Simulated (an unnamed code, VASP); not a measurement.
**One calculation of S, two programs**

```
CELL_PARAMETERS angstrom
3.34241 0.00000 0.00000
-1.67120 2.89461 0.00000
0.00000 0.00000 3.53340
ATOMIC_POSITIONS crystal
S 0.33333 0.66667 0.25000
S 0.66667 0.33333 0.75000
```

Alike in both runs: functional PBE; k mesh 6 × 6 × 6; occupations gaussian, width 0.1 eV; no spin polarisation.

The unnamed code relaxed the structure, and its values are those at the end. VASP's run is a single point on that final structure, the one shown.

|  | VASP | unnamed code |
| --- | --- | --- |
| version | VASP 6.6.1 | unnamed code |
| potentials or method | VASP PAW PBE potentials, release 64 (S) | scalar-relativistic, plane waves, PAW |
| plane-wave cutoff (eV) | 500 | 420 |
| valence electrons in the cell | 12 | 12 |

```csv
,VASP,unnamed code,unnamed code less VASP
gap on the k mesh at the Fermi level (eV),none,none,-
pressure (GPa),-0.2,-0.1,+0.13
```

A gap of «none» marks a metal or a gap that the smearing closes. The functional is the same, so the differences come from potentials, cutoffs and numerics.

The k mesh is coarse, so the values compare programs but aren't converged.

Run times:

- unnamed code: 0.63 s of wall time on 4 threads (processor not recorded), started by `dft run input.yaml --threads 4 --pin off --max-ram 8192MiB --backend cpu --events-out ev --progress --plain --runs-dir out`.

Each run was timed once on a host shared with other jobs, which can slow it. The unnamed code's time covers its whole relaxation, of 4 steps. The unnamed code was a development build. These times show the scale of the cost.
